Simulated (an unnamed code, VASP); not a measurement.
## SiC in VASP and in the unnamed code

Contents of POSCAR:

```
SiC
1.0
    0.0000000000      2.2037845231      2.1156331421
    2.2037845231      0.0000000000      2.1156331421
    2.2037845231      2.2037845231      0.0000000000
Si C
1 1
Direct
    0.0000000000      0.0000000000      0.0000000000
    0.7500000000      0.7500000000      0.7500000000
```

File INCAR.step1:

```
  ALGO = Normal
  EDIFF = 1E-4
  ENCUT = 520
  GGA = PE
  ISMEAR = 0
  LASPH = T
  LCHARG = F
  LREAL = F
  LWAVE = T
  NBANDS = 11
  NELM = 100
  PREC = Accurate
  SIGMA = 0.05
```

The input INCAR.step2:

```
  ALGO = Normal
  EDIFF = 1E-7
  ENCUT = 520
  ISIF = 2
  ISMEAR = 0
  ISTART = 1
  LASPH = T
  LCHARG = F
  LMIXTAU = T
  LREAL = F
  LWAVE = F
  METAGGA = R2SCAN
  NBANDS = 11
  NELM = 100
  PREC = Accurate
  SIGMA = 0.05
```

File KPOINTS:

```
k-points
0
Gamma
  12 12 12
```

Input for the unnamed code:

```yaml
crystal:
  lattice:
    - [0.0, 2.2037845231, 2.1156331421]
    - [2.2037845231, 0.0, 2.1156331421]
    - [2.2037845231, 2.2037845231, 0.0]
  atoms:
    - { symbol: Si, position: [0.0, 0.0, 0.0] }
    - { symbol: C, position: [0.75, 0.75, 0.75] }
basis:
  ecutwfc: 500
kpoints:
  mp_grid: { grid: [12, 12, 12] }
hamiltonian:
  xc: r2scan
scf:
  occupations: { method: gaussian, width: 0.05 }
output:
  forces: true
  stress: true
  eigenvalues: true
```

Alike in both runs: task single point; functional r2SCAN; k mesh 12 × 12 × 12; occupations gaussian, width 0.05 eV; no spin polarisation.

|  | VASP | unnamed code |
| --- | --- | --- |
| version | VASP 6.6.1 | unnamed code |
| potentials or method | VASP PAW PBE potentials, release 64 (Si, C) | scalar-relativistic, plane waves, PAW |
| plane-wave cutoff (eV) | 520 | 500 |
| valence electrons in the cell | 8 | 8 |

|  | VASP | unnamed code | unnamed code less VASP |
| --- | --- | --- | --- |
| gap on the k mesh at the Fermi level (eV) | 1.29 | 1.28 | -0.011 |
| least direct gap on the mesh (eV) | 5.02 | 5.01 | -0.013 |
| pressure (GPa) | 1.0 | 1.2 | +0.19 |
| traceless stress, the component that is largest in VASP (GPa) | 7.03 | 6.99 | -0.035 |

VASP's potentials were made for PBE, not for r2SCAN.

Time and hardware:

- unnamed code: 4.7 s of wall time on 1 thread of an Intel Xeon at 2.7 GHz, started by `dft run input.yaml --threads 1 --pin off --max-ram 2560MiB --backend cpu --events-out ev --progress --plain --runs-dir out`.

Each run was timed once on a host shared with other jobs, which can slow it. A time includes anything else that the run computed. The unnamed code was a development build.
